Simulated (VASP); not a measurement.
# BeTe4 (P-1) in VASP: single point with PBE

Aim: the single point of BeTe4 with PBE.

Everything below comes from runs of VASP 6.6.1. Logs are shortened: lines on timing, memory, paths and dates and some standing lists are left out, and cuts for length are marked.

## Step 1: The cell of the first run

The typed cell holds 5 atoms: a = 3.694 Å, b = 5.209 Å, c = 8.203 Å, α = 110.09°, β = 89.69°, γ = 90.79°.

The cell was generated, and may not be a known phase.

## Step 2: Single point, PBE

The input, INCAR:

```
SYSTEM = BeTe4
PREC = Accurate
ENCUT = 600
EDIFF = 1E-6
ISMEAR = 0
SIGMA = 0.2
LREAL = .False.
LASPH = .True.
NELM = 120
ALGO = Normal
ISIF = 2
LWAVE = .False.
LCHARG = .False.
GGA = PE
NBANDS = 21
GGA_COMPAT = .False.
```

The input, KPOINTS:

```
regular mesh
0
Gamma
  5 3 2
  0 0 0
```

The input, POSCAR:

```
BeTe4
1.0
    3.6495814830      0.4438425463      0.3611976102
   -0.6236508345      5.1202117639     -0.7254041466
   -0.5268298345     -1.7998772045      7.9855748361
Be Te
1 4
Direct
    0.0000000000      0.0000000000      0.5000000000
    0.0000000000      0.5000000000      0.5000000000
    0.5000000000      0.0000000000      0.0000000000
    0.4983825617      0.7547203658      0.2740697773
    0.5016174383      0.2452796342      0.7259302227
```

Potentials or basis: VASP PAW PBE potentials, release 64 (Be, Te).

Started as:

```
cat potpaw_PBE.64/Be/POTCAR potpaw_PBE.64/Te/POTCAR > POTCAR
mpirun -np 1 vasp_std > vasp.out
```

OUTCAR:

```text
SYSTEM = BeTe4
   PREC = Accurate
   ENCUT = 600
   EDIFF = 1E-6
   ISMEAR = 0
   LREAL = .False.
   LASPH = .True.
   NELM = 120
   ISIF = 2
   GGA = PE

 ion  position               nearest neighbor table
   1  0.000  0.000  0.500-   2 2.60   2 2.60   5 2.62   4 2.62   4 2.62   5 2.62
   2  0.000  0.500  0.500-   1 2.60   1 2.60   5 3.19   4 3.19   5 3.23   4 3.23
   3  0.500  0.000  0.000-   4 2.94   5 2.94
   4  0.498  0.755  0.274-   1 2.62   1 2.62   3 2.94   2 3.19   2 3.23
   5  0.502  0.245  0.726-   1 2.62   1 2.62   3 2.94   2 3.19   2 3.23

  LATTYP: Found a triclinic cell.
 ALAT       =     5.2088117692
 B/A-ratio  =     1.5485053535
 C/A-ratio  =     0.7092158277
 COS(alpha) =     0.0034470539
 COS(beta)  =     0.0137983354
 COS(gamma) =     0.2963743241

  Lattice vectors:

 A1 = (   0.6236508345,  -5.1202117639,   0.7254041466)
 A2 = (   1.1504806690,  -3.3203345594,  -7.2601706895)
 A3 = (   3.6495814830,   0.4438425463,   0.3611976102)

Analysis of symmetry for initial positions (statically):
=====================================================================
 Subroutine PRICEL returns:
 Original cell was already a primitive cell.

 Routine SETGRP: Setting up the symmetry group for a
 triclinic supercell.

 Subroutine GETGRP returns: Found  2 space group operations
 (whereof  2 operations were pure point group operations)
 out of a pool of  2 trial point group operations.

The static configuration has the point symmetry S_2 .

Analysis of symmetry for dynamics (positions and initial velocities):
=====================================================================
 Subroutine PRICEL returns:
 Original cell was already a primitive cell.

 Routine SETGRP: Setting up the symmetry group for a
 triclinic supercell.

 Subroutine GETGRP returns: Found  2 space group operations
 (whereof  2 operations were pure point group operations)
 out of a pool of  2 trial point group operations.

The dynamic configuration has the point symmetry S_2 .

 Subroutine INISYM returns: Found  2 space group operations
 (whereof  2 operations are pure point group operations),
 and found     1 'primitive' translations

----------------------------------------------------------------------------------------

                                     Primitive cell

  volume of cell :     148.2183

  direct lattice vectors                    reciprocal lattice vectors
     3.649581483  0.443842546  0.361197610     0.267053428  0.036178908  0.025772635
    -0.623650835  5.120211764 -0.725404147    -0.028299139  0.197912826  0.042740812
    -0.526829834 -1.799877204  7.985574836    -0.014649837  0.016341848  0.127942618

  length of vectors
     3.694171750  5.208811769  8.202835674     0.270722507  0.204443403  0.129811352

  position of ions in fractional coordinates (direct lattice)
     0.000000000  0.000000000  0.500000000
     0.000000000  0.500000000  0.500000000
     0.500000000  0.000000000  0.000000000
     0.498382562  0.754720366  0.274069777
     0.501617438  0.245279634  0.725930223

  ion indices of the primitive-cell ions
   primitive index   ion index
                 1           1
                 2           2
                 3           3
                 4           4
                 5           5

----------------------------------------------------------------------------------------

 KPOINTS: regular mesh

Automatic generation of k-mesh.
 Grid dimensions read from file:
 generate k-points for:    5    3    2

 Generating k-lattice:

  Cartesian coordinates                     Fractional coordinates (reciprocal lattice)
     0.053410686  0.007235782  0.005154527     0.200000000  0.000000000  0.000000000
    -0.009433046  0.065970942  0.014246937     0.000000000  0.333333333  0.000000000
    -0.007324919  0.008170924  0.063971309     0.000000000  0.000000000  0.500000000

  Length of vectors
     0.054144501  0.068147801  0.064905676

  Shift w.r.t. Gamma in fractional coordinates (k-lattice)
     0.000000000  0.000000000  0.000000000

 Subroutine IBZKPT returns following result:
 ===========================================

 Found     16 irreducible k-points:

 Following reciprocal coordinates:
            Coordinates               Weight
  0.000000  0.000000  0.000000      1.000000
  0.200000  0.000000  0.000000      2.000000
  0.400000 -0.000000  0.000000      2.000000
  0.000000  0.333333 -0.000000      2.000000
  0.200000  0.333333 -0.000000      2.000000
  0.400000  0.333333 -0.000000      2.000000
[... 8 lines left out ...]
 -0.400000  0.333333  0.500000      2.000000
 -0.200000  0.333333  0.500000      2.000000
   k-points           NKPTS =     16   k-points in BZ     NKDIM =     16   number of bands    NBANDS=     21
   number of dos      NEDOS =    301   number of ions     NIONS =      5
   total plane-waves  NPLWV =  88200
   dimension x,y,z NGX =    30 NGY =   42 NGZ =   70
   dimension x,y,z NGXF=    60 NGYF=   84 NGZF=  140
   ions per type =               1   4
   NGX,Y,Z   is equivalent  to a cutoff of  13.50, 13.40, 14.19 a.u.
   NGXF,Y,Z  is equivalent  to a cutoff of  27.00, 26.81, 28.37 a.u.
 SYSTEM =  BeTe4
   PREC   = accura    normal or accurate (medium, high low for compatibility)
   ISTART =      0    job   : 0-new  1-cont  2-samecut
   ICHARG =      2    charge: 1-file 2-atom 10-const
   ISPIN  =      1    spin polarized calculation?
   LNONCOLLINEAR =      F non collinear calculations
   LSORBIT =      F    spin-orbit coupling
   LASPH  =      T    aspherical Exc in radial PAW
   ENCUT  =  600.0 eV  44.10 Ry    6.64 a.u.   7.38 10.40 16.38*2*pi/ulx,y,z
   NELM   =    120;   NELMIN=  2; NELMDL= -5     # of ELM steps
   EDIFF  = 0.1E-05   stopping-criterion for ELM
   LREAL  =      F    real-space projection
   EDIFFG = 0.1E-04   stopping-criterion for IOM
   NSW    =      0    number of steps for IOM
   IBRION =     -1    ionic relax: 0-MD 1-quasi-New 2-CG
   NFREE  =      0    steps in history (QN), initial steepest desc. (CG)
   ISIF   =      2    stress and relaxation
   ISYM   =      2    0-nonsym 1-usesym 2-fastsym
   POTIM  = 0.5000    time-step for ionic-motion
   TEBEG  =    0.0;   TEEND  =   0.0 temperature during run
   PSTRESS=    0.0 pullay stress
   NELECT =      26.0000    total number of electrons
   NUPDOWN=      -1.0000    fix difference up-down
   EMIN   =  10.00;   EMAX   =-10.00  energy-range for DOS
   EFERMI =   0.00;   METHOD = LEGACY
   ISMEAR =     0;   SIGMA  =   0.20  broadening in eV -4-tet -1-fermi 0-gaus
   EFERMI_NEDOS =   21; number of points for ismear=-14 and -15
   IALGO  =     38    algorithm
   IMIX   =      4    mixing-type and parameters
     AMIX     =   0.40;   BMIX     =  1.00
     AMIX_MAG =   1.60;   BMIX_MAG =  1.00
  volume/ion in A,a.u.               =      29.64       200.05
  Fermi-wavevector in a.u.,A,eV,Ry     =   0.916429  1.731799 11.426739  0.839842
  Thomas-Fermi vector in A             =   2.041283
   LORBIT       =      0    0 simple, 1 ext, 2 COOP (PROOUT), +10 PAW based schemes
   GGA     = PE    functional components
   LHFCALC =     F    Hartree Fock is set to
   AEXX    =    0.0000 exact exchange contribution
   IVDW    =     0    specifies the selected vdW correction
   LEPSILON=     F    determine dielectric tensor
   LRPA    =     F    only Hartree local field effects (RPA)
 non-spin polarized calculation
 Gauss-broadening in eV      SIGMA  =   0.20
  energy-cutoff  :      600.00
  volume of cell :      148.22
 maximum number of plane-waves:      4966
 NGX is ok and might be reduce to    30

 number of electron      25.9999998 magnetization

 Free energy of the ion-electron system (eV)
  ---------------------------------------------------
  ext. energy  EPLUGINS =         0.00000000
  ---------------------------------------------------
  free energy    TOTEN  =       -15.33982616 eV

  energy without entropy =      -15.28589470  energy(sigma->0) =      -15.31286043

 E-fermi :   5.3778     XC(G=0):  -9.0347

 val. band max:        5.2965671205   @ k =   0.0000   0.3333  -0.0000
 cond. band min:       5.3795843962   @ k =   0.4000  -0.0000   0.0000
 fundamental gap:      0.0830172757
 Fermi energy:         5.3778057456

 k-point     1 :       0.0000    0.0000    0.0000
  band No.  band energies     occupation
      1      -7.8088      2.00000
      2      -6.1251      2.00000
      3      -5.7852      2.00000
      4      -3.9631      2.00000
      5      -0.1206      2.00000
      6       1.3471      2.00000
[... 13 lines left out ...]
     20      10.6534      0.00000
     21      10.8622      0.00000

 k-point     2 :       0.2000    0.0000    0.0000
  band No.  band energies     occupation
      1      -7.4763      2.00000
      2      -5.8490      2.00000
      3      -5.6128      2.00000
      4      -3.9470      2.00000
      5       0.1599      2.00000
      6       1.5820      2.00000
[... 13 lines left out ...]
     20      11.4099      0.00000
     21      11.5150      0.00000

 k-point     3 :       0.4000   -0.0000    0.0000
  band No.  band energies     occupation
      1      -6.6480      2.00000
      2      -5.4790      2.00000
      3      -5.2726      2.00000
      4      -4.1292      2.00000
      5       0.2552      2.00000
      6       0.8495      2.00000
[... 13 lines left out ...]
     20      10.4775      0.00000
     21      11.2774      0.00000

 k-point     4 :       0.0000    0.3333   -0.0000
  band No.  band energies     occupation
      1      -7.3958      2.00000
      2      -6.4985      2.00000
      3      -5.5497      2.00000
      4      -4.7248      2.00000
      5       0.2455      2.00000
      6       1.1050      2.00000
[... 13 lines left out ...]
     20      10.6363      0.00000
     21      10.8888      0.00000

 k-point     5 :       0.2000    0.3333   -0.0000
  band No.  band energies     occupation
      1      -7.0652      2.00000
      2      -6.2446      2.00000
      3      -5.3397      2.00000
      4      -4.5971      2.00000
      5       0.3040      2.00000
      6       1.1402      2.00000
[... 13 lines left out ...]
     20      11.1585      0.00000
     21      11.7927      0.00000

 k-point     6 :       0.4000    0.3333   -0.0000
  band No.  band energies     occupation
      1      -6.3103      2.00000
      2      -5.6790      2.00000
      3      -5.1210      2.00000
      4      -4.3958      2.00000
      5      -0.5255      2.00000
      6       0.4886      2.00000
[... 13 lines left out ...]
     20      11.0674      0.00000
     21      11.2231      0.00000

 k-point     7 :      -0.4000    0.3333   -0.0000
  band No.  band energies     occupation
      1      -6.3479      2.00000
      2      -5.6087      2.00000
      3      -5.1710      2.00000
      4      -4.3628      2.00000
      5      -0.5329      2.00000
      6       0.4769      2.00000
[... 13 lines left out ...]
     20      11.0577      0.00000
     21      11.3019      0.00000
[... 99 lines left out ...]
      1      -7.2601      2.00000
      2      -6.7246      2.00000
      3      -5.7299      2.00000
      4      -4.2522      2.00000
      5      -0.3581      2.00000
      6       0.7745      2.00000
[... 13 lines left out ...]
     20      10.5269      0.00000
     21      11.2834      0.00000

 k-point    13 :       0.2000    0.3333    0.5000
  band No.  band energies     occupation
      1      -6.9126      2.00000
      2      -6.4740      2.00000
      3      -5.5477      2.00000
      4      -4.1367      2.00000
      5      -0.1912      2.00000
      6       1.0962      2.00000
[... 13 lines left out ...]
     20      11.1344      0.00000
     21      11.5579      0.00000

 k-point    14 :       0.4000    0.3333    0.5000
  band No.  band energies     occupation
      1      -6.0397      2.00000
      2      -5.9772      2.00000
      3      -5.3451      2.00000
      4      -4.0633      2.00000
      5      -0.5352      2.00000
      6       0.6035      2.00000
[... 13 lines left out ...]
     20      10.9743      0.00000
     21      11.4885      0.00000

 k-point    15 :      -0.4000    0.3333    0.5000
  band No.  band energies     occupation
      1      -6.1008      2.00000
      2      -5.9626      2.00000
      3      -5.2718      2.00000
      4      -4.0830      2.00000
      5      -0.5406      2.00000
      6       0.6181      2.00000
[... 13 lines left out ...]
     20      10.9819      0.00000
     21      11.4999      0.00000

 k-point    16 :      -0.2000    0.3333    0.5000
  band No.  band energies     occupation
      1      -6.9374      2.00000
      2      -6.4714      2.00000
      3      -5.5060      2.00000
      4      -4.1491      2.00000
      5      -0.1811      2.00000
      6       1.1271      2.00000
[... 13 lines left out ...]
     20      11.1532      0.00000
     21      11.5382      0.00000

------------------------ aborting loop because EDIFF is reached ----------------------------------------

  FORCE on cell =-STRESS in cart. coord.  units (eV):
  Direction    XX          YY          ZZ          XY          YZ          ZX
  --------------------------------------------------------------------------------------
  -------------------------------------------------------------------------------------
  Total       -0.1487921     -0.0880473      0.0410266      0.0503950     -0.0276111     -0.0541212
  in kB       -1.6083800     -0.9517541      0.4434806      0.5447492     -0.2984645     -0.5850274
  external PRESSURE =      -0.7055512 kB  Pullay stress =       0.0000000 kB

 VOLUME and BASIS-vectors are now :
 -----------------------------------------------------------------------------
  energy-cutoff  :      600.00
  volume of cell :      148.22
      direct lattice vectors                 reciprocal lattice vectors
     3.649581483  0.443842546  0.361197610     0.267053428  0.036178908  0.025772635
    -0.623650835  5.120211764 -0.725404147    -0.028299139  0.197912826  0.042740812
    -0.526829834 -1.799877204  7.985574836    -0.014649837  0.016341848  0.127942618

 POSITION                                       TOTAL-FORCE (eV/Angst)
 -----------------------------------------------------------------------------------
     -0.26341     -0.89994      3.99279         0.000000      0.000000      0.000000
     -0.57524      1.66017      3.63009         0.000000      0.000000      0.000000
      1.82479      0.22192      0.18060         0.000000      0.000000      0.000000
      1.20382      3.59224      1.82114         0.006476     -0.000978      0.027260
      1.29528      0.17194      5.80023        -0.006476      0.000978     -0.027260
 -----------------------------------------------------------------------------------
    total drift:                                0.000000     -0.000000     -0.000000

  FREE ENERGIE OF THE ION-ELECTRON SYSTEM (eV)
  ---------------------------------------------------
  free  energy   TOTEN  =       -15.3398261589 eV

  energy  without entropy=      -15.2858947001  energy(sigma->0) =      -15.31286043
```

It took 44 s on 1 thread of Intel Xeon (Emerald Rapids), shared host; peak memory 0.3 GiB.

What came out:

```
Free energy            : -15.3398 eV
Pressure               : -0.1 GPa
Largest force          : 0.028 eV/Å
Band gap on the k mesh : zero (bands 13 and 14 overlap by 2.33 eV)
```

Forces on the atoms (eV/Å):
```
Be   0.000  0.000  0.000
Te   0.000  0.000  0.000
Te   0.000  0.000  0.000
Te   0.006 -0.001  0.027
Te  -0.006  0.001 -0.027
```

Caveat: the k points lie up to 0.43 Å⁻¹ apart, too coarse for converged energies and pressures of a metal; spin-orbit coupling is left out, which moves the levels of the heavy elements.

The gap in the log of VASP goes by the Fermi energy; the results here count the filled bands.